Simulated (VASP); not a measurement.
The system is Re.

```
Re
1.0
    -1.55709    1.55709    1.55709
     1.55709   -1.55709    1.55709
     1.55709    1.55709   -1.55709
Re
1
Direct
  0.00000 0.00000 0.00000
```

This isn't the form of Re at room conditions, which is hcp.

Base run:

- Program: VASP 6.6.1
- Functional: PBE
- Potentials or basis: VASP PAW PBE potentials, release 64 (Re)
- Cutoff: 520 eV
- k mesh: 21 × 21 × 21
- Occupations: fermi-dirac, width 0.05 eV
- Spin: no spin polarisation

Its results: band gap on the k mesh zero (an odd number of electrons rules out a gap without spin polarisation); pressure -0.8 GPa.

Q: After a change of settings the same cell gave: band gap on the k mesh zero (an odd number of electrons rules out a gap without spin polarisation); pressure 4.8 GPa. Which change was it?
A. cutoff from 520 eV to 600 eV; k mesh from 21 × 21 × 21 to 15 × 15 × 15; further incar settings from ALGO = Normal; EDIFF = 1e-08; NBANDS = 10 to ALGO = Normal; EDIFF = 1e-06; NBANDS = 10
B. functional from PBE to PBEsol; k mesh from 21 × 21 × 21 to 15 × 15 × 15
C. k mesh from 21 × 21 × 21 to 4 × 4 × 4

A: C.

Caveats: some runs use coarse meshes; spin-orbit coupling is left out, which moves the levels of the heavy elements.

Cost: 4 timed runs behind this took 1.8 to 36 s of wall time each, on one MPI rank of Intel Xeon (Emerald Rapids) or Intel Xeon 8481C. Of these: PBE single point, 25 s. Launch command: `mpirun -np 1 vasp_std > vasp.out`. The hosts were shared with other jobs, which can slow a run.
